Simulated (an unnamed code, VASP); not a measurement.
# Ta2N: VASP beside the unnamed code

File INCAR:

```
PREC = Accurate
ENCUT = 520
EDIFF = 1E-6
ISMEAR = 0
SIGMA = 0.15
LREAL = False
LASPH = True
NELM = 80
ALGO = Normal
ISIF = 2
LWAVE = False
LCHARG = True
GGA = CA
LELF = True
LVHAR = True
NBANDS = 20
```

The input KPOINTS:

```
Automatic mesh
0
Gamma
  15 15 8
```

Contents of POSCAR:

```
Ta2N
1.0
    3.0618406011     -0.2143288420      0.0000000000
   -1.7165345226      2.7587961639      0.0000000000
    0.0000000000      0.0000000000      4.7871626750
Ta N
2 1
Direct
    0.6666666667      0.3333333333      0.7466885012
    0.3333333333      0.6666666667      0.2533114988
    0.0000000000      0.0000000000      0.0000000000
```

Input for the unnamed code:

```yaml
crystal:
  lattice:
    - [3.0618406011, -0.214328842, 0.0]
    - [-1.7165345226, 2.7587961639, 0.0]
    - [0.0, 0.0, 4.787162675]
  atoms:
    - { symbol: Ta, position: [0.6666666667, 0.3333333333, 0.7466885012] }
    - { symbol: Ta, position: [0.3333333333, 0.6666666667, 0.2533114988] }
    - { symbol: "N", position: [0.0, 0.0, 0.0] }
basis:
  ecutwfc: 520.0
kpoints:
  mp_grid: { grid: [15, 15, 8] }
hamiltonian:
  xc: lda
  pseudopotentials: { kind: paw, paw: { folder: soft_1 } }
scf:
  occupations: { method: gaussian, width: 0.15 }
output:
  forces: true
  stress: true
  eigenvalues: true
```

Change from the starting cell: engineering shear strain xy -0.1400, normal strain along z +0.0000.

Alike in both runs: task single point; functional LDA; k mesh 15 × 15 × 8; occupations gaussian, width 0.15 eV; no spin polarisation.

|  | VASP | unnamed code |
| --- | --- | --- |
| version | VASP 6.6.1 | unnamed code |
| potentials or method | VASP PAW LDA potentials, release 64 (Ta_pv, N) | scalar-relativistic, plane waves, PAW |
| plane-wave cutoff (eV) | 520 | 520 |
| valence electrons in the cell | 27 | 31 |

VASP gave:

| Property | Result |
| --- | --- |
| gap on the k mesh at the Fermi level (eV) | none |
| pressure (GPa) | 6.8 |
| traceless stress, the component that is largest in VASP (GPa) | 22.65 |
| rms of the force components (eV/Å) | 0.276 |

Question: Estimate the unnamed code's values.

Answer: gap on the k mesh at the Fermi level (eV): none; pressure (GPa): 5.2; traceless stress, the component that is largest in VASP (GPa): 22.44; rms of the force components (eV/Å): 0.250.

The unnamed code warns that its potentials were made for another functional, while VASP's fit it. LDA's correlation is that of Perdew and Zunger in VASP and of Perdew and Wang (1992) in the unnamed code. Atom by atom the forces differ by 0.026 eV/Å (rms over components). A gap of «none» marks a metal or a gap that the smearing closes. VASP's potentials hold 27 valence electrons a cell and the unnamed code's 31, so a difference there can come from the potentials and not from the codes.

Spin-orbit coupling is off throughout.

Run times:

|  | VASP | unnamed code |
| --- | --- | --- |
| wall time | not given | 40 s |
| run on | 1 core | 2 threads |
| processor | Intel Xeon 6975P-C (Granite Rapids) | Arm Neoverse N1 |
| launch command | `mpirun -np 1 vasp_std > vasp.out` | `dft run input.yaml --threads 2 --pin off --max-ram 4096MiB --backend cpu --events-out ev --progress --plain --runs-dir out` |

Each time is that of a single run on a host shared with other jobs, which can slow it. A time includes anything else that the run computed. The unnamed code was a development build. These times show the scale of the cost.
